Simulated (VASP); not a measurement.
# Ta2N (P-3m1) in VASP: a series of runs

Runs on Ta2N. Level: PBEsol. Tasks: single point.

Program: VASP 6.6.1. These are calculated values, not measurements. Logs are shortened: lines on timing, memory, paths and dates and some standing lists are left out, and cuts for length are marked.

**1. The cell of the first run**

Symmetry: P-3m1, No. 164, trigonal system. The conventional cell has a = 3.068 Å, b = 3.068 Å, c = 4.955 Å, α = 90.00°, β = 90.00°, γ = 120.00°. Within 2.9 Å of Ta (site symmetry 3m) lie 3 N at 2.17 Å. Within 2.9 Å of N (site symmetry -3m) lie 6 Ta at 2.17 Å.

**2. Single point, PBEsol (13.46 Å³/atom)**

File INCAR:

```
ALGO = Normal ; EDIFF = 1E-6
ENCUT = 520 ; GGA = PS
ISIF = 2 ; ISMEAR = 0
LASPH = T ; LCHARG = T
LELF = T ; LREAL = F
LVHAR = T ; LWAVE = F
NBANDS = 20 ; NELM = 100
PREC = Accurate ; SIGMA = 0.15
```

File KPOINTS:

```
k-points
0
Gamma
  18 18 10
```

File POSCAR:

```
Ta2N
1.0
    3.0676183925      0.0000000000      0.0000000000
   -1.5338091963      2.6566354570      0.0000000000
    0.0000000000      0.0000000000      4.9545104658
Ta N
2 1
Direct
    0.6666666667      0.3333333333      0.7463700642
    0.3333333333      0.6666666667      0.2536299358
    0.0000000000      0.0000000000      0.0000000000
```

Potentials or basis: VASP PAW PBE potentials, release 64 (Ta_pv, N).

Launch:

```
> cat potpaw_PBE.64/Ta_pv/POTCAR potpaw_PBE.64/N/POTCAR > POTCAR
> mpirun -np 1 vasp_std > vasp.out
```

OUTCAR:

```text
EDIFF = 1E-6
   ENCUT = 520
   GGA = PS
   ISIF = 2
   ISMEAR = 0
   LASPH = T
   LREAL = F
   NELM = 100
   PREC = Accurate

 ion  position               nearest neighbor table
   1  0.667  0.333  0.746-   3 2.17   3 2.17   3 2.17   2 3.02   2 3.02   2 3.02   2 3.07   2 3.07
                             2 3.07
   2  0.333  0.667  0.254-   3 2.17   3 2.17   3 2.17   1 3.02   1 3.02   1 3.02   1 3.07   1 3.07
                             1 3.07
   3  0.000  0.000  0.000-   1 2.17   2 2.17   1 2.17   2 2.17   1 2.17   2 2.17

  LATTYP: Found a hexagonal cell.
 ALAT       =     3.0676183925
 C/A-ratio  =     1.6151000000

  Lattice vectors:

 A1 = (   3.0676183925,   0.0000000000,   0.0000000000)
 A2 = (  -1.5338091963,   2.6566354570,   0.0000000000)
 A3 = (   0.0000000000,   0.0000000000,   4.9545104658)

Analysis of symmetry for initial positions (statically):
=====================================================================
 Subroutine PRICEL returns:
 Original cell was already a primitive cell.

 Routine SETGRP: Setting up the symmetry group for a
 hexagonal supercell.

 Subroutine GETGRP returns: Found 12 space group operations
 (whereof 12 operations were pure point group operations)
 out of a pool of 24 trial point group operations.

The static configuration has the point symmetry D_3d.

Analysis of symmetry for dynamics (positions and initial velocities):
=====================================================================
 Subroutine PRICEL returns:
 Original cell was already a primitive cell.

 Routine SETGRP: Setting up the symmetry group for a
 hexagonal supercell.

 Subroutine GETGRP returns: Found 12 space group operations
 (whereof 12 operations were pure point group operations)
 out of a pool of 24 trial point group operations.

The dynamic configuration has the point symmetry D_3d.

 Subroutine INISYM returns: Found 12 space group operations
 (whereof 12 operations are pure point group operations),
 and found     1 'primitive' translations

----------------------------------------------------------------------------------------

                                     Primitive cell

  volume of cell :      40.3770

  direct lattice vectors                    reciprocal lattice vectors
     3.067618393  0.000000000  0.000000000     0.325985788  0.188207983  0.000000000
    -1.533809196  2.656635457  0.000000000     0.000000000  0.376415965  0.000000000
     0.000000000  0.000000000  4.954510466     0.000000000  0.000000000  0.201836288

  length of vectors
     3.067618393  3.067618393  4.954510466     0.376415965  0.376415965  0.201836288

  position of ions in fractional coordinates (direct lattice)
     0.666666667  0.333333333  0.746370064
     0.333333333  0.666666667  0.253629936
     0.000000000  0.000000000  0.000000000

  ion indices of the primitive-cell ions
   primitive index   ion index
                 1           1
                 2           2
                 3           3

----------------------------------------------------------------------------------------

 KPOINTS: k-points

Automatic generation of k-mesh.
 Grid dimensions read from file:
 generate k-points for:   18   18   10

 Generating k-lattice:

  Cartesian coordinates                     Fractional coordinates (reciprocal lattice)
     0.018110322  0.010455999  0.000000000     0.055555556 -0.000000000  0.000000000
     0.000000000  0.020911998  0.000000000     0.000000000  0.055555556  0.000000000
     0.000000000  0.000000000  0.020183629     0.000000000  0.000000000  0.100000000

  Length of vectors
     0.020911998  0.020911998  0.020183629

  Shift w.r.t. Gamma in fractional coordinates (k-lattice)
     0.000000000  0.000000000  0.000000000

 Subroutine IBZKPT returns following result:
 ===========================================

 Found    330 irreducible k-points:

 Following reciprocal coordinates:
            Coordinates               Weight
  0.000000  0.000000  0.000000      1.000000
  0.055556  0.000000  0.000000      6.000000
  0.111111  0.000000  0.000000      6.000000
  0.166667  0.000000  0.000000      6.000000
  0.222222  0.000000  0.000000      6.000000
  0.277778  0.000000  0.000000      6.000000
[... 16 lines left out ...]
  0.333333  0.111111  0.000000     12.000000
  0.388889  0.111111  0.000000     12.000000
 [... further k-points ...]
   k-points           NKPTS =    330   k-points in BZ     NKDIM =    330   number of bands    NBANDS=     20
   number of dos      NEDOS =    301   number of ions     NIONS =      3
   total plane-waves  NPLWV =  23040
   dimension x,y,z NGX =    24 NGY =   24 NGZ =   40
   dimension x,y,z NGXF=    48 NGYF=   48 NGZF=   80
   ions per type =               2   1
   NGX,Y,Z   is equivalent  to a cutoff of  13.01, 13.01, 13.42 a.u.
   NGXF,Y,Z  is equivalent  to a cutoff of  26.01, 26.01, 26.84 a.u.
 SYSTEM =  unknown system
   PREC   = accura    normal or accurate (medium, high low for compatibility)
   ISTART =      0    job   : 0-new  1-cont  2-samecut
   ICHARG =      2    charge: 1-file 2-atom 10-const
   ISPIN  =      1    spin polarized calculation?
   LNONCOLLINEAR =      F non collinear calculations
   LSORBIT =      F    spin-orbit coupling
   LASPH  =      T    aspherical Exc in radial PAW
   ENCUT  =  520.0 eV  38.22 Ry    6.18 a.u.   5.70  5.70  9.21*2*pi/ulx,y,z
   NELM   =    100;   NELMIN=  2; NELMDL= -5     # of ELM steps
   EDIFF  = 0.1E-05   stopping-criterion for ELM
   LREAL  =      F    real-space projection
   EDIFFG = 0.1E-04   stopping-criterion for IOM
   NSW    =      0    number of steps for IOM
   IBRION =     -1    ionic relax: 0-MD 1-quasi-New 2-CG
   NFREE  =      0    steps in history (QN), initial steepest desc. (CG)
   ISIF   =      2    stress and relaxation
   ISYM   =      2    0-nonsym 1-usesym 2-fastsym
   POTIM  = 0.5000    time-step for ionic-motion
   TEBEG  =    0.0;   TEEND  =   0.0 temperature during run
   PSTRESS=    0.0 pullay stress
   NELECT =      27.0000    total number of electrons
   NUPDOWN=      -1.0000    fix difference up-down
   EMIN   =  10.00;   EMAX   =-10.00  energy-range for DOS
   EFERMI =   0.00;   METHOD = LEGACY
   ISMEAR =     0;   SIGMA  =   0.15  broadening in eV -4-tet -1-fermi 0-gaus
   EFERMI_NEDOS =   21; number of points for ismear=-14 and -15
   IALGO  =     38    algorithm
   IMIX   =      4    mixing-type and parameters
     AMIX     =   0.40;   BMIX     =  1.00
     AMIX_MAG =   1.60;   BMIX_MAG =  1.00
  volume/ion in A,a.u.               =      13.46        90.83
  Fermi-wavevector in a.u.,A,eV,Ry     =   1.431588  2.705309 27.884384  2.049444
  Thomas-Fermi vector in A             =   2.551308
   LORBIT       =      0    0 simple, 1 ext, 2 COOP (PROOUT), +10 PAW based schemes
   GGA     = PS    functional components
   LHFCALC =     F    Hartree Fock is set to
   AEXX    =    0.0000 exact exchange contribution
   IVDW    =     0    specifies the selected vdW correction
   LEPSILON=     F    determine dielectric tensor
   LRPA    =     F    only Hartree local field effects (RPA)
 non-spin polarized calculation
 Gauss-broadening in eV      SIGMA  =   0.15
  energy-cutoff  :      520.00
  volume of cell :       40.38
 maximum number of plane-waves:      1104
 NGX is ok and might be reduce to    24

 number of electron      27.0000004 magnetization

 Free energy of the ion-electron system (eV)
  ---------------------------------------------------
  ext. energy  EPLUGINS =         0.00000000
  ---------------------------------------------------
  free energy    TOTEN  =       -36.47238705 eV

  energy without entropy =      -36.45855914  energy(sigma->0) =      -36.46547309

 E-fermi :   7.3888     XC(G=0): -13.0386

 val. band max:        7.3756079724   @ k =   0.2778   0.0556   0.5000
 cond. band min:       7.3895658062   @ k =   0.2778   0.2222   0.4000
 fundamental gap:      0.0139578338
 Fermi energy:         7.3887928539

 k-point     1 :       0.0000    0.0000    0.0000
  band No.  band energies     occupation
      1     -28.2278      2.00000
      2     -27.4422      2.00000
      3     -27.4422      2.00000
      4     -27.3327      2.00000
      5     -27.3327      2.00000
      6     -27.2814      2.00000
[... 12 lines left out ...]
     19       8.6158      0.00000
     20      12.3239      0.00000

 k-point     2 :       0.0556    0.0000    0.0000
  band No.  band energies     occupation
      1     -28.2182      2.00000
      2     -27.4637      2.00000
      3     -27.4496      2.00000
      4     -27.3541      2.00000
      5     -27.3347      2.00000
      6     -27.2842      2.00000
[... 12 lines left out ...]
     19       8.8879      0.00000
     20      12.3504      0.00000

 k-point     3 :       0.1111    0.0000    0.0000
  band No.  band energies     occupation
      1     -28.1901      2.00000
      2     -27.5253      2.00000
      3     -27.4701      2.00000
      4     -27.4147      2.00000
      5     -27.3413      2.00000
      6     -27.2931      2.00000
[... 12 lines left out ...]
     19       9.5488      0.00000
     20      12.3034      0.00000

 k-point     4 :       0.1667    0.0000    0.0000
  band No.  band energies     occupation
      1     -28.1454      2.00000
      2     -27.6197      2.00000
      3     -27.5044      2.00000
      4     -27.5001      2.00000
      5     -27.3525      2.00000
      6     -27.3088      2.00000
[... 12 lines left out ...]
     19      10.4722      0.00000
     20      12.1104      0.00000

 k-point     5 :       0.2222    0.0000    0.0000
  band No.  band energies     occupation
      1     -28.0878      2.00000
      2     -27.7349      2.00000
      3     -27.6099      2.00000
      4     -27.5353      2.00000
      5     -27.3676      2.00000
      6     -27.3319      2.00000
[... 12 lines left out ...]
     19      11.3663      0.00000
     20      11.9066      0.00000
[... 353 lines left out ...]
      6     -27.3721      2.00000
[... 12 lines left out ...]
     19      11.8321      0.00000
     20      12.3729      0.00000

 k-point    22 :       0.2778    0.1111    0.0000
  band No.  band energies     occupation
      1     -27.9903      2.00000
      2     -27.9022      2.00000
      3     -27.8339      2.00000
      4     -27.6190      2.00000
      5     -27.4503      2.00000
      6     -27.4092      2.00000
[... 12 lines left out ...]
     19      11.9244      0.00000
     20      12.7868      0.00000

 k-point    23 :       0.3333    0.1111    0.0000
  band No.  band energies     occupation
      1     -28.0617      2.00000
      2     -27.8977      2.00000
      3     -27.8386      2.00000
      4     -27.6602      2.00000
      5     -27.4685      2.00000
      6     -27.4499      2.00000
[... 12 lines left out ...]
     19      12.0146      0.00000
     20      12.5782      0.00000

 k-point    24 :       0.3889    0.1111    0.0000
  band No.  band energies     occupation
      1     -28.1149      2.00000
      2     -27.9299      2.00000
      3     -27.7889      2.00000
      4     -27.6868      2.00000
      5     -27.4893      2.00000
      6     -27.4779      2.00000
[... 12 lines left out ...]
     19      12.0856      0.00000
     20      12.3357      0.00000

 [... further k-points ...]
[... 5 lines left out ...]
  --------------------------------------------------------------------------------------
  -------------------------------------------------------------------------------------
  Total       -0.7751978     -0.7751978     -2.3191574      0.0000000      0.0000000     -0.0000000
  in kB      -30.7601929    -30.7601929    -92.0251987      0.0000000      0.0000000     -0.0000000
  external PRESSURE =     -51.1818615 kB  Pullay stress =       0.0000000 kB

 VOLUME and BASIS-vectors are now :
 -----------------------------------------------------------------------------
  energy-cutoff  :      520.00
  volume of cell :       40.38
      direct lattice vectors                 reciprocal lattice vectors
     3.067618393  0.000000000  0.000000000     0.325985788  0.188207983  0.000000000
    -1.533809196  2.656635457  0.000000000     0.000000000  0.376415965  0.000000000
     0.000000000  0.000000000  4.954510466     0.000000000  0.000000000  0.201836288

 POSITION                                       TOTAL-FORCE (eV/Angst)
 -----------------------------------------------------------------------------------
      1.53381      0.88555      3.69790         0.000000      0.000000     -0.155512
     -0.00000      1.77109      1.25661        -0.000000      0.000000      0.155512
      0.00000      0.00000      0.00000         0.000000      0.000000     -0.000000
 -----------------------------------------------------------------------------------
    total drift:                                0.000000     -0.000000      0.000000

  FREE ENERGIE OF THE ION-ELECTRON SYSTEM (eV)
  ---------------------------------------------------
  free  energy   TOTEN  =       -36.4723870469 eV

  energy  without entropy=      -36.4585591369  energy(sigma->0) =      -36.46547309
```

Wall time 2.3 min (1 thread of AMD EPYC 9R45 (Zen 5), shared host); peak memory 0.32 GiB.

Results:

```yaml
Free_energy: -36.4724 eV
Pressure: -5.1 GPa
Largest_force: 0.156 eV/Å
Band_gap_on_the_k_mesh: zero (an odd number of electrons rules out a gap without spin polarisation)
```

Forces on the atoms (eV/Å):
```
Ta   0.000  0.000 -0.156
Ta   0.000  0.000  0.156
N    0.000  0.000  0.000
```

Stress tensor (GPa, compression positive):
```
-3.08  0.00  0.00
 0.00 -3.08  0.00
 0.00  0.00 -9.20
```

Levels at points of the mesh, in eV from the Fermi level:
| k point | band 10 | band 11 | band 12 | band 13 | band 14 | band 15 | band 16 | band 17 |
| --- | --- | --- | --- | --- | --- | --- | --- | --- |
| (0.00, 0.00, 0.00) | -5.98 | -4.98 | -0.95 | -0.25 | -0.25 | 0.31 | 0.50 | 0.50 |
| (0.50, 0.00, 0.00) | -6.33 | -4.60 | -2.51 | -1.28 | 1.43 | 2.20 | 3.91 | 4.00 |
| (0.00, 0.00, 0.50) | -6.14 | -3.06 | -2.77 | -1.00 | -1.00 | 1.66 | 2.08 | 2.27 |
| (0.50, 0.00, 0.50) | -6.09 | -3.45 | -2.07 | -2.05 | -0.35 | 0.89 | 3.57 | 3.79 |

Caveat: the stress differs along the axes, from -9 to -3 GPa; the PAW data sets were made with another functional, which shifts forces and pressure a little; spin-orbit coupling is left out, which moves the levels of the heavy elements.

**3. Single point, PBEsol (13.46 Å³/atom)**

File INCAR:

```
PREC = Accurate
ENCUT = 520
EDIFF = 1E-7
ISMEAR = 0
SIGMA = 0.15
LREAL = F
LASPH = T
NELM = 80
ALGO = Normal
ISIF = 2
LWAVE = F
LCHARG = F
GGA = PS
NBANDS = 20
```

File KPOINTS:

```
regular mesh
0
Gamma
  18 18 10
```

File POSCAR:

```
Ta2N
1.0
    3.1934533435      0.0000000000      0.0000000000
   -1.5967266717      2.7656117213      0.0000000000
    0.0000000000      0.0000000000      4.5717478065
Ta N
2 1
Direct
    0.6666666667      0.3333333333      0.7463700642
    0.3333333333      0.6666666667      0.2536299358
    0.0000000000      0.0000000000      0.0000000000
```

Potentials or basis: VASP PAW PBE potentials, release 64 (Ta_pv, N).

Launch:

```
> cat potpaw_PBE.64/Ta_pv/POTCAR potpaw_PBE.64/N/POTCAR > POTCAR
> mpirun -np 1 vasp_std > vasp.out
```

OUTCAR:

```text
PREC = Accurate
   ENCUT = 520
   EDIFF = 1E-7
   ISMEAR = 0
   LREAL = F
   LASPH = T
   NELM = 80
   ISIF = 2
   GGA = PS

 ion  position               nearest neighbor table
   1  0.667  0.333  0.746-   3 2.18   3 2.18   3 2.18   2 2.91   2 2.91   2 2.91   2 2.96   2 2.96
                             2 2.96
   2  0.333  0.667  0.254-   3 2.18   3 2.18   3 2.18   1 2.91   1 2.91   1 2.91   1 2.96   1 2.96
                             1 2.96
   3  0.000  0.000  0.000-   1 2.18   2 2.18   2 2.18   1 2.18   1 2.18   2 2.18

  LATTYP: Found a hexagonal cell.
 ALAT       =     3.1934533435
[... 741 lines left out ...]
     20      12.5002      0.00000

 [... further k-points ...]
[... 5 lines left out ...]
  --------------------------------------------------------------------------------------
  -------------------------------------------------------------------------------------
  Total       -2.8841234     -2.8841234      2.6180770     -0.0000000      0.0000000     -0.0000000
  in kB     -114.4433012   -114.4433012    103.8864586     -0.0000000      0.0000000     -0.0000000
  external PRESSURE =     -41.6667146 kB  Pullay stress =       0.0000000 kB

 VOLUME and BASIS-vectors are now :
 -----------------------------------------------------------------------------
  energy-cutoff  :      520.00
  volume of cell :       40.38
      direct lattice vectors                 reciprocal lattice vectors
     3.193453343  0.000000000  0.000000000     0.313140633  0.180791828  0.000000000
    -1.596726672  2.765611721  0.000000000     0.000000000  0.361583657  0.000000000
     0.000000000  0.000000000  4.571747807     0.000000000  0.000000000  0.218734725

 POSITION                                       TOTAL-FORCE (eV/Angst)
 -----------------------------------------------------------------------------------
      1.59673      0.92187      3.41222         0.000000      0.000000      0.690878
     -0.00000      1.84374      1.15953        -0.000000     -0.000000     -0.690878
      0.00000      0.00000      0.00000         0.000000      0.000000      0.000000
 -----------------------------------------------------------------------------------
    total drift:                                0.000000     -0.000000      0.000000

  FREE ENERGIE OF THE ION-ELECTRON SYSTEM (eV)
  ---------------------------------------------------
  free  energy   TOTEN  =       -36.3320140380 eV

  energy  without entropy=      -36.3205814662  energy(sigma->0) =      -36.32629775
```

OSZICAR:

```text
N       E                     dE             d eps       ncg     rms          rms(c)
DAV:   1     0.212181556965E+03    0.21218E+03   -0.15027E+04 13200   0.138E+03
DAV:   2    -0.299299429136E+02   -0.24211E+03   -0.23590E+03 14980   0.399E+02
DAV:   3    -0.392338292027E+02   -0.93039E+01   -0.91375E+01 16832   0.708E+01
DAV:   4    -0.393514899266E+02   -0.11766E+00   -0.11698E+00 16188   0.755E+00
DAV:   5    -0.393527355883E+02   -0.12457E-02   -0.12450E-02 16384   0.658E-01    0.272E+01
DAV:   6    -0.367078999772E+02    0.26448E+01   -0.14266E+01 17080   0.238E+01    0.130E+01
DAV:   7    -0.363982993150E+02    0.30960E+00   -0.15569E+00 15064   0.797E+00    0.694E+00
DAV:   8    -0.363366090237E+02    0.61690E-01   -0.27140E-01 15596   0.397E+00    0.431E-01
DAV:   9    -0.363325460064E+02    0.40630E-02   -0.27048E-02 16364   0.101E+00    0.252E-01
DAV:  10    -0.363321402019E+02    0.40580E-03   -0.44464E-03 17068   0.533E-01    0.735E-02
DAV:  11    -0.363320235785E+02    0.11662E-03   -0.92365E-04 15540   0.181E-01    0.282E-02
DAV:  12    -0.363320149899E+02    0.85886E-05   -0.58388E-05 15140   0.560E-02    0.907E-03
DAV:  13    -0.363320144363E+02    0.55369E-06   -0.13940E-05 15628   0.199E-02    0.397E-03
DAV:  14    -0.363320140596E+02    0.37662E-06   -0.15235E-06 15760   0.880E-03    0.141E-03
DAV:  15    -0.363320140380E+02    0.21588E-07   -0.61927E-08  8372   0.202E-03
   1 F= -.36332014E+02 E0= -.36326298E+02  d E =-.114326E-01
```

Run time: 2.6 min. Hardware: 1 thread of AMD EPYC 9R45 (Zen 5), shared host; peak memory 0.31 GiB.

What came out:

```
Free energy            : -36.3320 eV
Pressure               : -4.2 GPa
Largest force          : 0.691 eV/Å
Band gap on the k mesh : zero (an odd number of electrons rules out a gap without spin polarisation)
```

Forces on the atoms (eV/Å):
```
Ta   0.000  0.000  0.691
Ta   0.000  0.000 -0.691
N    0.000  0.000  0.000
```

Stress tensor (GPa, compression positive):
```
-11.44   0.00   0.00
  0.00 -11.44   0.00
  0.00   0.00  10.39
```

Levels at points of the mesh, in eV from the Fermi level:
```tsv
k point	band 11	band 12	band 13	band 14	band 15	band 16
(0.00, 0.00, 0.00)	-4.64	-0.24	-0.24	-0.14	-0.14	0.23
(0.50, 0.00, 0.00)	-4.49	-2.70	-1.38	1.30	2.82	3.62
(0.00, 0.00, 0.50)	-2.11	-2.08	-1.48	-1.48	1.80	2.26
(0.50, 0.00, 0.50)	-2.92	-2.12	-2.04	0.34	0.53	2.69
```

Caveat: the stress differs along the axes, from -11 to 10 GPa; the PAW data sets were made with another functional, which shifts forces and pressure a little; spin-orbit coupling is left out, which moves the levels of the heavy elements.
